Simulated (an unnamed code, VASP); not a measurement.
# One calculation of Sn, two programs

```xyz
2
Lattice="-2.7668 2.7668 1.8060 2.7668 -2.7668 1.8060 2.7668 2.7668 -1.8060" Properties=species:S:1:pos:R:3 pbc="T T T"
Sn    0.0000    2.7668    0.9030
Sn    0.0000    0.0000    0.0000
```

Alike in both runs: task single point; functional PBE; k mesh 18 × 18 × 18; occupations methfessel-paxton of order 1, width 0.2 eV; no spin polarisation.

|  | VASP | unnamed code |
| --- | --- | --- |
| version | VASP 6.6.1 | unnamed code |
| potentials or method | VASP PAW PBE potentials, release 64 (Sn_d) | scalar-relativistic, plane waves, PAW |
| plane-wave cutoff (eV) | 520 | 420 |
| valence electrons in the cell | 28 | 28 |

```csv
,VASP,unnamed code,unnamed code less VASP
gap on the k mesh at the Fermi level (eV),none,none,-
pressure (GPa),3.7,3.7,+0.06
"traceless stress, the component that is largest in VASP (GPa)",-5.13,-5.13,-0.002
```

A gap of «none» marks a metal or a gap that the smearing closes. With one functional, cell and mesh, what is left measures potentials, basis and numerics.

Time and hardware:

|  | VASP | unnamed code |
| --- | --- | --- |
| wall time | not given | 42 s |
| run on | 1 core | 1 thread |
| processor | Intel Xeon 6975P-C (Granite Rapids) | Intel Xeon at 2.5 GHz (Skylake/Cascade Lake) |
| launch command | `mpirun -np 1 vasp_std > vasp.out` | `dft run input.yaml --threads 1 --pin off --max-ram 2560MiB --backend cpu --events-out ev --progress --plain --runs-dir out` |

Each time is that of a single run on a host shared with other jobs, which can slow it. A time includes anything else that the run computed. The unnamed code was a development build. These times show the scale of the cost.
